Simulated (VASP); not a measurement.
The system is Se.

```
Se
1.0
     4.52038    0.00000    0.00000
    -2.26019    3.91476    0.00000
     0.00000    0.00000    5.04531
Se
3
Direct
  0.21893 0.00000 0.33333
  0.00000 0.21893 0.66667
  0.78107 0.78107 0.00000
```

Base run:

- Program: VASP 6.6.1
- Functional: PBE
- Potentials or basis: VASP PAW PBE potentials, release 64 (Se)
- Cutoff: 500 eV
- k mesh: 8 × 8 × 6
- Occupations: fermi-dirac, width 1 eV
- Spin: no spin polarisation

Its results: band gap on the k mesh 1.19 eV (least direct gap 1.29 eV); pressure 5.8 GPa; largest force 1.306 eV/Å.

Q: The run is repeated on the same cell with these changes: occupations from fermi-dirac, width 1 eV to methfessel-paxton, width 0.01 eV. What comes out?

A: Band gap on the k mesh 1.13 eV (least direct gap 1.22 eV); pressure 0.1 GPa; largest force 0.023 eV/Å.

Caveats: the cell stands under pressure (at least some runs); so wide a smearing shifts energies and pressures (at least some runs); forces of over 1 eV/Å act on the atoms, so gaps and moduli don't describe the material at rest (at least some runs).

A k mesh can miss the band edges.

Of two timed runs behind this (PBE single point; inputs of 3 atoms), the shorter took 57 s of wall time and the longer 58 s, on one MPI rank of Intel Xeon 8481C. Launch command: `mpirun -np 1 vasp_std > vasp.out`. The hosts were shared with other jobs.
